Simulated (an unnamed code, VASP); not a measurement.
# HfS2 in VASP and in the unnamed code

INCAR

```
PREC = Accurate
ENCUT = 400
EDIFF = 1E-6
ISMEAR = 0
SIGMA = 0.05
LREAL = F
LASPH = T
NELM = 120
ALGO = Normal
ISIF = 2
LWAVE = F
LCHARG = F
LDIPOL = T
IDIPOL = 3
DIPOL = 0.5 0.5 0.381
GGA = PE
IVDW = 12
NBANDS = 31
GGA_COMPAT = F
NELMDL = -8
```

KPOINTS

```
regular mesh
0
Gamma
  9 9 1
```

The input POSCAR:

```
HfS2
1.0
    3.6184391131      0.0000000000      0.0000000000
   -1.8092195565      3.1336601940      0.0000000000
    0.0000000000      0.0000000000     23.3221817532
Hf S
2 4
Direct
    0.0000000000      0.0000000000      0.2553597044
    0.3333333333     -0.3333333333      0.5062406442
    0.3333333333      0.6666666667      0.3177700506
    0.6666666667      0.3333333333      0.1929493582
    0.6666666667      0.3333333333      0.5686509904
    1.0000000000      0.0000000000      0.4438302980
```

Input for the unnamed code:

```yaml
crystal:
  lattice:
    - [3.6184391131, 0.0, 0.0]
    - [-1.8092195565, 3.133660194, 0.0]
    - [0.0, 0.0, 23.3221817532]
  atoms:
    - { symbol: Hf, position: [0.0, 0.0, 0.2553597044] }
    - { symbol: S, position: [0.3333333333, 0.6666666667, 0.3177700506] }
    - { symbol: S, position: [0.6666666667, 0.3333333333, 0.1929493582] }
    - { symbol: Hf, position: [0.3333333333, -0.3333333333, 0.5062406442] }
    - { symbol: S, position: [0.6666666667, 0.3333333333, 0.5686509904] }
    - { symbol: S, position: [1.0, 0.0, 0.443830298] }
basis:
  ecutwfc: 420
kpoints:
  mp_grid: { grid: [9, 9, 1] }
hamiltonian:
  xc: pbe
  pseudopotentials: { kind: paw, paw: { folder: soft_1 } }
  dispersion: d3bj
scf:
  occupations: { method: gaussian, width: 0.05 }
output:
  forces: true
  eigenvalues: true
efield:
  axis: 3
  dipole_correction: true
  ramp_width: 0.04
```

Alike in both runs: task single point; functional PBE; dispersion D3(BJ); k mesh 9 × 9 × 1; occupations gaussian, width 0.05 eV; no spin polarisation.

```csv
,VASP,unnamed code
version,VASP 6.6.1,unnamed code
potentials or method,"VASP PAW PBE potentials, release 64 (Hf_pv, S)","scalar-relativistic, plane waves, PAW"
plane-wave cutoff (eV),400,420
valence electrons in the cell,44,76
```

|  | VASP | unnamed code | unnamed code less VASP |
| --- | --- | --- | --- |
| gap on the k mesh at the Fermi level (eV) | 1.07 | 1.05 | -0.016 |
| least direct gap on the mesh (eV) | 2.01 | 2.00 | -0.012 |
| rms of the force components (eV/Å) | 0.057 | 0.029 | -0.0274 |

VASP's potentials hold 44 valence electrons a cell and the unnamed code's 76, so a difference there can come from the potentials and not from the codes.

Neither program's run includes spin-orbit coupling.

Cost of the runs:

|  | VASP | unnamed code |
| --- | --- | --- |
| wall time | not given | 12 s |
| run on | 1 core | 1 thread |
| processor | Intel Xeon 8481C | AMD EPYC 7R13 (Zen 3) |
| launch command | `mpirun -np 1 vasp_std > vasp.out` | `dft run input.yaml --threads 1 --pin off --max-ram 3072MiB --backend cpu --events-out ev --progress --plain --runs-dir out` |

Each run was timed once on a host shared with other jobs, which can slow it. A run may also have computed things that aren't shown. The unnamed code was a development build. These times show the scale of the cost.
